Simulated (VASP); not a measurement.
Mn2Hg5:

```
Mn Hg
1.0
     9.75770    0.00000    0.00000
     0.00000    9.75770    0.00000
     0.00000    0.00000    2.99800
Mn Hg
4 10
Cartesian
  1.7564 6.6352 1.4990
  3.1225 1.7564 1.4990
  8.0013 3.1225 1.4990
  6.6352 8.0013 1.4990
  0.6147 1.9906 0.0000
  7.7671 0.6147 0.0000
  9.1430 7.7671 0.0000
  1.9906 9.1430 0.0000
  5.4936 2.8883 0.0000
  2.8883 4.2641 0.0000
  4.2641 6.8694 0.0000
  6.8694 5.4936 0.0000
  0.0000 4.8788 0.0000
  4.8788 0.0000 0.0000
```

Base run:

```yaml
Program: VASP 6.6.1
Functional: PBE
Potentials_or_basis: VASP PAW PBE potentials, release 64 (Mn_pv, Hg)
Cutoff: 520 eV
k_mesh: 3 × 3 × 10
Occupations: fermi-dirac, width 0.05 eV
Spin: no spin polarisation
```

Its results: band gap on the k mesh zero (bands 86 and 87 overlap by 0.25 eV); pressure -4.9 GPa; largest force 0.358 eV/Å.

Problem. The run is repeated on the same cell with these changes: spin from no spin polarisation to collinear spin, antiferromagnetic start; further incar settings from ALGO = Normal; EDIFF = 1e-06; NBANDS = 99 to ALGO = Normal; EDIFF = 1e-07; NBANDS = 103. What comes out?

Solution. Band gap on the k mesh zero (filled and empty bands overlap); pressure 3.1 GPa; net moment 0.00 μB per cell; site moments Mn +3.76, -3.76 (each value once); Hg +0.00, +0.03, -0.00, -0.03 (each value once) μB; largest force 0.069 eV/Å.

Caveats: spin-orbit coupling is left out, which moves the levels of the heavy elements; the stress differs along the axes, from -9 to -3 GPa (at least some runs); the cell stands under pressure (at least some runs); the antiferromagnetic order is the one typed at the start, and another may lie lower (at least some runs).

Cost: of two timed runs behind this (PBE single point; inputs of 14 atoms), the shorter took 8.3 min of wall time and the longer 8.5 min, on one MPI rank of AMD EPYC 7R13 (Zen 3) or Intel Xeon (Emerald Rapids), plus one NVIDIA H100 GPU for one of the runs. Launch command: `mpirun -np 1 vasp_std > vasp.out`. The hosts and some GPUs were shared with other jobs.
